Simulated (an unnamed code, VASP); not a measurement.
# Se in VASP and in the unnamed code

The input INCAR:

```
PREC = Accurate ; ENCUT = 520
EDIFF = 1E-7 ; ISMEAR = -1
SIGMA = 0.03 ; LREAL = F
LASPH = T ; NELM = 60
ALGO = Normal ; ISIF = 2
LWAVE = F ; LCHARG = T
LELF = T ; LVHAR = T
NBANDS = 16
```

Contents of KPOINTS:

```
regular mesh
0
Gamma
  8 8 6
```

File POSCAR:

```
Se
1.0
    4.3551696776      0.0000000000      0.0000000000
   -2.1775848388      3.7716875786      0.0000000000
    0.0000000000      0.0000000000      4.9989445000
Se
3
Direct
    0.2170000000      0.0000000000      0.1666666667
    0.0000000000      0.2170000000      0.8333333333
    0.7830000000      0.7830000000      0.5000000000
```

Input for the unnamed code:

```yaml
crystal:
  lattice:
    - [4.3551696776, 0.0, 0.0]
    - [-2.1775848388, 3.7716875786, 0.0]
    - [0.0, 0.0, 4.9989445]
  atoms:
    - { symbol: Se, position: [0.217, 0.0, 0.1666666667] }
    - { symbol: Se, position: [0.0, 0.217, 0.8333333333] }
    - { symbol: Se, position: [0.783, 0.783, 0.5] }
kpoints:
  mp_grid: { grid: [8, 8, 6] }
  band_path:
    path:
      - [0.0, 0.0, 0.0]
      - [0.5, 0.0, 0.0]
      - [0.3333333333, 0.3333333333, 0.0]
      - [0.0, 0.0, 0.0]
      - [0.0, 0.0, 0.5]
      - [0.5, 0.0, 0.5]
      - [0.3333333333, 0.3333333333, 0.5]
      - [0.0, 0.0, 0.5]
      - [0.5, 0.0, 0.5]
    npoints: 5
scf:
  occupations: { method: fermi_dirac, width: 0.03 }
hamiltonian:
  xc: lda
  pseudopotentials: { kind: all_electron, lapw: { basis_error: 0.0005 } }
output:
  forces: true
  stress: true
  eigenvalues: true
```

Change from the starting cell: zz strain of +1 %.

Alike in both runs: task single point; functional LDA; k mesh 8 × 8 × 6; occupations fermi-dirac, width 0.03 eV; no spin polarisation.

|  | VASP | unnamed code |
| --- | --- | --- |
| version | VASP 6.6.1 | unnamed code |
| potentials or method | VASP PAW LDA potentials, release 64 (Se), cutoff 520 eV | all-electron LAPW, scalar-relativistic |

|  | VASP | unnamed code | unnamed code less VASP |
| --- | --- | --- | --- |
| pressure (GPa) | 0.8 | 0.5 | -0.24 |
| traceless stress, the component that is largest in VASP (GPa) | 0.99 | 0.87 | -0.115 |
| rms of the force components (eV/Å) | 0.481 | 0.446 | -0.0350 |

LDA's correlation is that of Perdew and Zunger in VASP and of Perdew and Wang (1992) in the unnamed code. Atom by atom the forces differ by 0.035 eV/Å (rms over components). The unnamed code ran all-electron here, and VASP with PAW potentials.

How long it took:

|  | VASP | unnamed code |
| --- | --- | --- |
| wall time | not given | 74 s |
| run on | 1 core | 1 thread |
| processor | Intel Xeon 8259CL | Intel Xeon Platinum 8488C (Sapphire Rapids) |
| launch command | `mpirun -np 1 vasp_std > vasp.out` | `dft run input.yaml --threads 1 --pin off --max-ram 6144MiB --backend cpu --events-out ev --progress --plain --runs-dir out` |

Each run was timed once on a shared host, so it is rough. A time includes anything else that the run computed. The unnamed code was a development build.
